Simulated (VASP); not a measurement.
Here is a VASP 6.6.1 calculation.

Contents of INCAR:

```
PREC     = Accurate       # precision mode
ENCUT    = 500            # plane-wave cutoff, eV
EDIFF    = 1E-6           # SCF threshold, eV
ISMEAR   = 0              # smearing method
SIGMA    = 0.02           # smearing width, eV
LREAL    = F              # projectors in reciprocal space
LASPH    = T              # aspherical terms in the spheres
NELM     = 120            # most SCF steps
ALGO     = Normal         # electronic algorithm
ISIF     = 2              # what is computed and relaxed
LWAVE    = F              # write WAVECAR
LCHARG   = T              # write CHGCAR
GGA      = PE             # functional
LELF     = T              # ELF
LVHAR    = T            
NBANDS   = 11             # bands
GGA_COMPAT= F
```

File KPOINTS:

```
Automatic mesh
0
Gamma
  8 8 8
```

Contents of POSCAR:

```
AlAs
1.0
    0.0000000000      2.8639378807      2.8639378807
    2.8639378807      0.0000000000      2.8639378807
    2.8639378807      2.8639378807      0.0000000000
Al As
1 1
Direct
    0.0000000000      0.0000000000      0.0000000000
    0.2500000000      0.2500000000      0.2500000000
```

Potentials or basis: VASP PAW PBE potentials, release 64 (Al, As).

Launch:

```console
$ cat potpaw_PBE.64/Al/POTCAR potpaw_PBE.64/As/POTCAR > POTCAR
$ mpirun -np 1 vasp_std > vasp.out
```

**Question.** Estimate the band gap on the k mesh.

**Answer.** 1.49 eV (least direct gap 1.78 eV).

**Question.** Estimate the pressure.

**Answer.** 0.2 GPa.

A k mesh can miss the band edges.

The PBE single point behind this (2 atoms in its input) took 14 s (wall time) on one MPI rank of Intel Xeon Platinum 8259CL (Skylake/Cascade Lake). The host was shared, so the time is rough.
